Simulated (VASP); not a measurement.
# CaO (Fm-3m) in VASP: notebook, part 2 of 2

VASP 6.6.1.

## (3) Single point, HF

File POSCAR:

```
CaO
1.0
    0.0000000000      2.3975473901      2.3975473901
    2.3975473901      0.0000000000      2.3975473901
    2.3975473901      2.3975473901      0.0000000000
Ca O
1 1
Direct
    0.0000000000      0.0000000000      0.0000000000
    0.5000000000      0.5000000000      0.5000000000
```

File INCAR.step1:

```
SYSTEM = CaO
ALGO = Normal ; EDIFF = 1E-5
ENCUT = 520 ; GGA = PE
ISIF = 2 ; ISMEAR = 0
LASPH = .TRUE. ; LCHARG = .FALSE.
LREAL = .FALSE. ; LWAVE = .TRUE.
NBANDS = 15 ; NELM = 100
PREC = Accurate ; SIGMA = 0.01
```

File INCAR.step2:

```
SYSTEM = CaO
AEXX = 1.0 ; AGGAC = 0.0
ALDAC = 0.0 ; ALGO = Normal
EDIFF = 1E-6 ; ENCUT = 520
GGA = PE ; ISIF = 2
ISMEAR = 0 ; ISTART = 1
LASPH = .TRUE. ; LCHARG = .FALSE.
LHFCALC = .TRUE. ; LREAL = .FALSE.
LWAVE = .FALSE. ; NBANDS = 15
NELM = 100 ; PREC = Accurate
PRECFOCK = Normal ; SIGMA = 0.01
```

File KPOINTS:

```
k-points
0
G
  4 4 4
  0 0 0
```

Potentials or basis: VASP PAW PBE potentials, release 64 (Ca_sv, O).

Launch:

```console
$ cat potpaw_PBE.64/Ca_sv/POTCAR potpaw_PBE.64/O/POTCAR > POTCAR
$ cp INCAR.step1 INCAR
$ mpirun -np 1 vasp_std > vasp.out
$ cp INCAR.step2 INCAR
$ mpirun -np 1 vasp_std > vasp.out
```

OUTCAR:

```text
SYSTEM = CaO
   AEXX = 1.0
   EDIFF = 1E-6
   ENCUT = 520
   GGA = PE
   ISIF = 2
   ISMEAR = 0
   ISTART = 1
   LASPH = .TRUE.
   LHFCALC = .TRUE.
   LREAL = .FALSE.
   NELM = 100
   PREC = Accurate
   PRECFOCK = Normal

 ion  position               nearest neighbor table
   1  0.000  0.000  0.000-   2 2.40   2 2.40   2 2.40   2 2.40   2 2.40   2 2.40
   2  0.500  0.500  0.500-   1 2.40   1 2.40   1 2.40   1 2.40   1 2.40   1 2.40

  LATTYP: Found a face centered cubic cell.
 ALAT       =     4.7950947802

  Lattice vectors:

 A1 = (   0.0000000000,   2.3975473901,   2.3975473901)
 A2 = (   2.3975473901,   0.0000000000,   2.3975473901)
 A3 = (   2.3975473901,   2.3975473901,   0.0000000000)

Analysis of symmetry for initial positions (statically):
=====================================================================
 Subroutine PRICEL returns:
 Original cell was already a primitive cell.

 Routine SETGRP: Setting up the symmetry group for a
 face centered cubic supercell.

 Subroutine GETGRP returns: Found 48 space group operations
 (whereof 48 operations were pure point group operations)
 out of a pool of 48 trial point group operations.

The static configuration has the point symmetry O_h .

Analysis of symmetry for dynamics (positions and initial velocities):
=====================================================================
 Subroutine PRICEL returns:
 Original cell was already a primitive cell.

 Routine SETGRP: Setting up the symmetry group for a
 face centered cubic supercell.

 Subroutine GETGRP returns: Found 48 space group operations
 (whereof 48 operations were pure point group operations)
 out of a pool of 48 trial point group operations.

The dynamic configuration has the point symmetry O_h .

 Subroutine INISYM returns: Found 48 space group operations
 (whereof 48 operations are pure point group operations),
 and found     1 'primitive' translations

----------------------------------------------------------------------------------------

                                     Primitive cell

  volume of cell :      27.5633

  direct lattice vectors                    reciprocal lattice vectors
     0.000000000  2.397547390  2.397547390    -0.208546451  0.208546451  0.208546451
     2.397547390  0.000000000  2.397547390     0.208546451 -0.208546451  0.208546451
     2.397547390  2.397547390  0.000000000     0.208546451  0.208546451 -0.208546451

  length of vectors
     3.390644036  3.390644036  3.390644036     0.361213049  0.361213049  0.361213049

  position of ions in fractional coordinates (direct lattice)
     0.000000000  0.000000000  0.000000000
     0.500000000  0.500000000  0.500000000

  ion indices of the primitive-cell ions
   primitive index   ion index
                 1           1
                 2           2

----------------------------------------------------------------------------------------

 KPOINTS: k-points

Automatic generation of k-mesh.
 Grid dimensions read from file:
 generate k-points for:    4    4    4

 Generating k-lattice:

[... 33 lines left out ...]
   NGXF,Y,Z  is equivalent  to a cutoff of  27.46, 27.46, 27.46 a.u.
 SYSTEM =  CaO
   PREC   = accura    normal or accurate (medium, high low for compatibility)
   ISTART =      1    job   : 0-new  1-cont  2-samecut
   ICHARG =      0    charge: 1-file 2-atom 10-const
   ISPIN  =      1    spin polarized calculation?
   LNONCOLLINEAR =      F non collinear calculations
   LSORBIT =      F    spin-orbit coupling
   LASPH  =      T    aspherical Exc in radial PAW
   ENCUT  =  520.0 eV  38.22 Ry    6.18 a.u.   6.30  6.30  6.30*2*pi/ulx,y,z
   NELM   =    100;   NELMIN=  2; NELMDL=  0     # of ELM steps
   EDIFF  = 0.1E-05   stopping-criterion for ELM
   LREAL  =      F    real-space projection
   EDIFFG = 0.1E-04   stopping-criterion for IOM
   NSW    =      0    number of steps for IOM
   IBRION =     -1    ionic relax: 0-MD 1-quasi-New 2-CG
   NFREE  =      0    steps in history (QN), initial steepest desc. (CG)
   ISIF   =      2    stress and relaxation
   ISYM   =      3    0-nonsym 1-usesym 2-fastsym
   POTIM  = 0.5000    time-step for ionic-motion
   TEBEG  =    0.0;   TEEND  =   0.0 temperature during run
   PSTRESS=    0.0 pullay stress
   NELECT =      16.0000    total number of electrons
   NUPDOWN=      -1.0000    fix difference up-down
   EMIN   =  10.00;   EMAX   =-10.00  energy-range for DOS
   EFERMI =   0.00;   METHOD = LEGACY
   ISMEAR =     0;   SIGMA  =   0.01  broadening in eV -4-tet -1-fermi 0-gaus
   EFERMI_NEDOS =   21; number of points for ismear=-14 and -15
   IALGO  =     38    algorithm
   IMIX   =      1    mixing-type and parameters
     AMIX     =   0.40;   BMIX     =  1.00
     AMIX_MAG =   1.60;   BMIX_MAG =  1.00
  volume/ion in A,a.u.               =      13.78        93.00
  Fermi-wavevector in a.u.,A,eV,Ry     =   1.365644  2.580694 25.374656  1.864985
  Thomas-Fermi vector in A             =   2.491855
   LORBIT       =      0    0 simple, 1 ext, 2 COOP (PROOUT), +10 PAW based schemes
   GGA     = PE    functional components
   LHFCALC =     T    Hartree Fock is set to
   PRECFOCK=normal    Normal, Fast or Accurate (Low or Medium for compatibility)
   ENCUT4O =  -1.0   cutoff for four orbital integrals eV
   NKREDX  =     1    reduce k-point grid by
   NKREDY  =     1    reduce k-point grid by
   NKREDZ  =     1    reduce k-point grid by
   AEXX    =    1.0000 exact exchange contribution
   HFSCREEN=    0.0000 screening length (either q_TF or 0.3 A-1)
   HFSCREENC=   0.0000 screening length for correlation (either q_TF or 0.3 A-1)
   ENCUTFOCK=  -1.0 apply spherical cutoff to Coloumb kernel
   IVDW    =     0    specifies the selected vdW correction
   LEPSILON=     F    determine dielectric tensor
   LRPA    =     F    only Hartree local field effects (RPA)
 non-spin polarized calculation
 Gauss-broadening in eV      SIGMA  =   0.01
  energy-cutoff  :      520.00
  volume of cell :       27.56
 maximum number of plane-waves:       754
 NGX is ok and might be reduce to    28

 number of electron      15.9999997 magnetization

 Free energy of the ion-electron system (eV)
  ---------------------------------------------------
  ext. energy  EPLUGINS =         0.00000000
  ---------------------------------------------------
  free energy    TOTEN  =       -21.98783356 eV

  energy without entropy =      -21.98783356  energy(sigma->0) =      -21.98783356

 E-fermi :  -2.4414     XC(G=0):   0.0000

 val. band max:       -2.5887866840   @ k =   0.0000   0.0000   0.0000
 cond. band min:      11.4800640018   @ k =   0.5000   0.5000   0.0000
 fundamental gap:     14.0688506858
 Fermi energy:        -2.4413539182

 k-point     1 :       0.0000    0.0000    0.0000
  band No.  band energies     occupation
      1     -49.6910      2.00000
      2     -24.5833      2.00000
      3     -24.5833      2.00000
      4     -24.5833      2.00000
      5     -23.8843      2.00000
      6      -2.5888      2.00000
      7      -2.5888      2.00000
      8      -2.5888      2.00000
      9      12.1867      0.00000
     10      15.1790      0.00000
     11      15.1790      0.00000
     12      15.1790      0.00000
     13      17.3652      0.00000
     14      17.3652      0.00000
[... 113 lines left out ...]
      2     -25.6013      2.00000
      3     -25.0966      2.00000
      4     -25.0966      2.00000
      5     -22.5544      2.00000
      6      -4.1619      2.00000
      7      -3.8567      2.00000
      8      -3.8567      2.00000
      9      14.8965      0.00000
     10      14.8965      0.00000
     11      18.3848      0.00000
     12      20.3451      0.00000
     13      20.6548      0.00000
     14      22.9314      0.00000
     15      24.2529      0.00000

------------------------ aborting loop because EDIFF is reached ----------------------------------------

  FORCE on cell =-STRESS in cart. coord.  units (eV):
  Direction    XX          YY          ZZ          XY          YZ          ZX
  --------------------------------------------------------------------------------------
  -------------------------------------------------------------------------------------
  Total        0.9482154      0.9482154      0.9482154     -0.0000000      0.0000000     -0.0000000
  in kB       55.1170509     55.1170509     55.1170509     -0.0000000      0.0000000     -0.0000000
  external PRESSURE =      55.1170509 kB  Pullay stress =       0.0000000 kB

 VOLUME and BASIS-vectors are now :
 -----------------------------------------------------------------------------
  energy-cutoff  :      520.00
  volume of cell :       27.56
      direct lattice vectors                 reciprocal lattice vectors
     0.000000000  2.397547390  2.397547390    -0.208546451  0.208546451  0.208546451
     2.397547390  0.000000000  2.397547390     0.208546451 -0.208546451  0.208546451
     2.397547390  2.397547390  0.000000000     0.208546451  0.208546451 -0.208546451

 POSITION                                       TOTAL-FORCE (eV/Angst)
 -----------------------------------------------------------------------------------
      0.00000      0.00000      0.00000        -0.000000      0.000000     -0.000000
      2.39755      2.39755      2.39755         0.000000     -0.000000      0.000000
 -----------------------------------------------------------------------------------
    total drift:                                0.000000      0.000000      0.000000

  FREE ENERGIE OF THE ION-ELECTRON SYSTEM (eV)
  ---------------------------------------------------
  free  energy   TOTEN  =       -21.9878335613 eV

  energy  without entropy=      -21.9878335613  energy(sigma->0) =      -21.98783356
```

It took 5.3 min on 1 thread of Intel Xeon Platinum 8488C (Sapphire Rapids), shared host; peak memory 0.17 GiB.

What came out:

* Free energy: -21.9878 eV
* Pressure: 5.5 GPa
* Band gap on the k mesh: 14.07 eV (least direct gap 14.58 eV)

Levels at points of the mesh, in eV from the valence-band top:
```csv
k point,band 4,band 5,band 6,band 7,band 8,band 9,band 10,band 11,band 12,band 13
"(0.00, 0.00, 0.00)",-21.99,-21.30,0.00,0.00,0.00,14.78,17.77,17.77,17.77,19.95
"(0.50, 0.00, 0.00)",-22.03,-18.98,-3.16,-1.36,-1.36,18.65,18.74,21.03,21.03,24.07
"(0.50, 0.50, 0.00)",-22.28,-20.98,-1.67,-0.51,-0.51,14.07,20.22,21.79,22.61,22.92
```

Caveat: the k points lie up to 0.57 Å⁻¹ apart; the PAW data sets were made with another functional, which shifts forces and pressure a little.

## (4) Single point, PBE-based screened hybrid with 10 % exact exchange

POSCAR is that of step 3.

File INCAR.step1:

```
PREC = Accurate
ENCUT = 520
EDIFF = 1E-5
ISMEAR = 0
SIGMA = 0.01
LREAL = F
LASPH = T
NELM = 80
ALGO = Normal
ISIF = 2
LWAVE = T
LCHARG = F
GGA = PE
NBANDS = 15
```

File INCAR.step2:

```
PREC = Accurate
ENCUT = 520
EDIFF = 1E-7
ISMEAR = 0
SIGMA = 0.01
LREAL = F
LASPH = T
NELM = 80
ALGO = Normal
ISIF = 2
LWAVE = F
LCHARG = F
GGA = PE
LHFCALC = T
AEXX = 0.1
HFSCREEN = 0.2078
PRECFOCK = Normal
ISTART = 1
NBANDS = 15
```

File KPOINTS:

```
Automatic mesh
0
Gamma
  4 4 4
```

Launch:

```console
$ cat potpaw_PBE.64/Ca_sv/POTCAR potpaw_PBE.64/O/POTCAR > POTCAR
$ cp INCAR.step1 INCAR
$ mpirun -np 1 vasp_std > vasp.out
$ cp INCAR.step2 INCAR
$ mpirun -np 1 vasp_std > vasp.out
```

Run time: 3.5 min. Hardware: 1 thread of Intel Xeon Platinum 8488C (Sapphire Rapids), shared host; peak memory 0.26 GiB.

It converged, with:

- Free energy: -13.6103 eV
- Pressure: 2.3 GPa
- Band gap on the k mesh: 4.28 eV (least direct gap 4.67 eV)

Levels at points of the mesh, in eV from the valence-band top:
```csv
k point,band 6,band 7,band 8,band 9,band 10,band 11
"(0.00, 0.00, 0.00)",0.00,0.00,0.00,5.36,7.01,7.01
"(0.50, 0.00, 0.00)",-2.73,-1.24,-1.24,7.87,9.17,9.27
"(0.50, 0.50, 0.00)",-1.36,-0.39,-0.39,4.28,8.92,9.81
```

Caveat: the k points lie up to 0.57 Å⁻¹ apart; the PAW data sets were made with another functional, which shifts forces and pressure a little.

## (5) Single point, HSE06

POSCAR is that of step 4.

File INCAR.step1:

```
SYSTEM = CaO
  ALGO = Normal
  EDIFF = 1E-5
  ENCUT = 520
  GGA = PE
  ISIF = 2
  ISMEAR = 0
  LASPH = .True.
  LCHARG = .False.
  LREAL = .False.
  LWAVE = .True.
  NBANDS = 15
  NELM = 60
  PREC = Accurate
  SIGMA = 0.01
```

File INCAR.step2:

```
SYSTEM = CaO
  ALGO = Normal
  EDIFF = 1E-6
  ENCUT = 520
  GGA = PE
  HFSCREEN = 0.2079
  ISIF = 2
  ISMEAR = 0
  ISTART = 1
  LASPH = .True.
  LCHARG = .False.
  LHFCALC = .True.
  LREAL = .False.
  LWAVE = .False.
  NBANDS = 15
  NELM = 60
  PREC = Accurate
  PRECFOCK = Normal
  SIGMA = 0.01
```

File KPOINTS:

```
k-points
0
Gamma
  4 4 4
  0 0 0
```

Launch:

```console
$ cat potpaw_PBE.64/Ca_sv/POTCAR potpaw_PBE.64/O/POTCAR > POTCAR
$ cp INCAR.step1 INCAR
$ mpirun -np 1 vasp_std > vasp.out
$ cp INCAR.step2 INCAR
$ mpirun -np 1 vasp_std > vasp.out
```

It took 3.1 min on 1 thread of Intel Xeon Platinum 8488C (Sapphire Rapids), shared host; peak memory 0.25 GiB.

The run converged. Its results:

```yaml
Free_energy: -14.8751 eV
Pressure: 1.0 GPa
Band_gap_on_the_k_mesh: 5.29 eV (least direct gap 5.72 eV)
```

Levels at points of the mesh, in eV from the valence-band top:
| k point | band 4 | band 5 | band 6 | band 7 | band 8 | band 9 | band 10 | band 11 | band 12 | band 13 |
| --- | --- | --- | --- | --- | --- | --- | --- | --- | --- | --- |
| (0.00, 0.00, 0.00) | -19.45 | -17.05 | 0.00 | 0.00 | 0.00 | 6.29 | 8.21 | 8.21 | 8.21 | 9.85 |
| (0.50, 0.00, 0.00) | -19.50 | -15.61 | -2.83 | -1.27 | -1.27 | 9.07 | 10.12 | 10.64 | 10.64 | 12.91 |
| (0.50, 0.50, 0.00) | -19.69 | -16.79 | -1.44 | -0.42 | -0.42 | 5.29 | 10.20 | 11.18 | 11.98 | 11.98 |

Caveat: the k points lie up to 0.57 Å⁻¹ apart; the PAW data sets were made with another functional, which shifts forces and pressure a little.

## (6) Single point, HSE06

POSCAR is that of step 5.

File INCAR.step1:

```
PREC = Accurate
ENCUT = 520
EDIFF = 1E-5
ISMEAR = 0
SIGMA = 0.01
LREAL = False
LASPH = True
NELM = 60
ALGO = Normal
ISIF = 2
LWAVE = True
LCHARG = False
NBANDS = 15
GGA = PE
```

File INCAR.step2:

```
PREC = Accurate
ENCUT = 520
EDIFF = 1E-6
ISMEAR = 0
SIGMA = 0.01
LREAL = False
LASPH = True
NELM = 60
ALGO = Normal
ISIF = 2
LWAVE = False
LCHARG = False
GGA = PE
LHFCALC = True
HFSCREEN = 0.2079
PRECFOCK = Normal
NBANDS = 15
ISTART = 1
```

File KPOINTS:

```
Automatic mesh
0
Gamma
  5 5 5
```

Potentials or basis: VASP PAW PBE potentials, release 64 (Ca_sv, O).

Launch:

```console
$ cat potpaw_PBE.64/Ca_sv/POTCAR potpaw_PBE.64/O/POTCAR > POTCAR
$ cp INCAR.step1 INCAR
$ mpirun -np 1 vasp_std > vasp.out
$ cp INCAR.step2 INCAR
$ mpirun -np 1 vasp_std > vasp.out
```

OUTCAR:

```text
PREC = Accurate
   ENCUT = 520
   EDIFF = 1E-6
   ISMEAR = 0
   LREAL = False
   LASPH = True
   NELM = 60
   ISIF = 2
   GGA = PE
   LHFCALC = True
   HFSCREEN = 0.2079
   PRECFOCK = Normal
   ISTART = 1

 ion  position               nearest neighbor table
   1  0.000  0.000  0.000-   2 2.40   2 2.40   2 2.40   2 2.40   2 2.40   2 2.40
   2  0.500  0.500  0.500-   1 2.40   1 2.40   1 2.40   1 2.40   1 2.40   1 2.40

  LATTYP: Found a face centered cubic cell.
 ALAT       =     4.7950947802

[... 361 lines left out ...]
------------------------ aborting loop because EDIFF is reached ----------------------------------------

  FORCE on cell =-STRESS in cart. coord.  units (eV):
  Direction    XX          YY          ZZ          XY          YZ          ZX
  --------------------------------------------------------------------------------------
  -------------------------------------------------------------------------------------
  Total        0.1658542      0.1658542      0.1658542     -0.0000000      0.0000000      0.0000000
  in kB        9.6406281      9.6406281      9.6406281     -0.0000000      0.0000000      0.0000000
  external PRESSURE =       9.6406281 kB  Pullay stress =       0.0000000 kB

 VOLUME and BASIS-vectors are now :
 -----------------------------------------------------------------------------
  energy-cutoff  :      520.00
  volume of cell :       27.56
      direct lattice vectors                 reciprocal lattice vectors
     0.000000000  2.397547390  2.397547390    -0.208546451  0.208546451  0.208546451
     2.397547390  0.000000000  2.397547390     0.208546451 -0.208546451  0.208546451
     2.397547390  2.397547390  0.000000000     0.208546451  0.208546451 -0.208546451

 POSITION                                       TOTAL-FORCE (eV/Angst)
 -----------------------------------------------------------------------------------
      0.00000      0.00000      0.00000        -0.000000     -0.000000      0.000000
      2.39755      2.39755      2.39755         0.000000      0.000000     -0.000000
 -----------------------------------------------------------------------------------
    total drift:                                0.000000     -0.000000      0.000000

  FREE ENERGIE OF THE ION-ELECTRON SYSTEM (eV)
  ---------------------------------------------------
  free  energy   TOTEN  =       -14.8770976476 eV

  energy  without entropy=      -14.8770976476  energy(sigma->0) =      -14.87709765
```

Run time: 8 min. Hardware: 1 thread of Intel Xeon Platinum 8488C (Sapphire Rapids), shared host; peak memory 0.26 GiB.

What came out:

| Quantity | Value |
| --- | --- |
| Free energy | -14.8771 eV |
| Pressure | 1.0 GPa |
| Band gap on the k mesh | 5.49 eV (least direct gap 5.91 eV) |

Levels at points of the mesh, in eV from the valence-band top:
| k point | band 5 | band 6 | band 7 | band 8 | band 9 | band 10 | band 11 | band 12 |
| --- | --- | --- | --- | --- | --- | --- | --- | --- |
| (0.00, 0.00, 0.00) | -17.05 | 0.00 | 0.00 | 0.00 | 6.28 | 8.21 | 8.21 | 8.21 |

Caveat: the k points lie up to 0.45 Å⁻¹ apart; the PAW data sets were made with another functional, which shifts forces and pressure a little; an odd mesh through Γ misses points on the zone boundary, where band edges can lie.

## (7) Summary

| level | k mesh | share of exact exchange | screening parameter | gap on the mesh (eV) | pressure (GPa) |
| --- | --- | --- | --- | --- | --- |
| HSE06 | 4 × 4 × 4 | 0.25 | 0.2079 1/Å | 5.29 | 1.0 |
| HF | 4 × 4 × 4 | 1 | - | 14.07 | 5.5 |
| PBE-based screened hybrid with 10 % exact exchange | 4 × 4 × 4 | 0.1 | 0.2078 1/Å | 4.28 | 2.3 |
| HSE06 | 5 × 5 × 5 | 0.25 | 0.2079 1/Å | 5.49 | 1.0 |

Alike in all rows: task single point; potentials or basis VASP PAW PBE potentials, release 64 (Ca_sv, O); no spin polarisation; cell as given; cutoff (eV) 520; smearing gaussian 0.01 eV.

Caveats: all runs use coarse meshes; the PAW data sets were made with another functional, which shifts forces and pressure a little; an odd mesh through Γ misses points on the zone boundary, where band edges can lie (at least some runs).

Absolute energies hang on the potentials; compare differences alone.
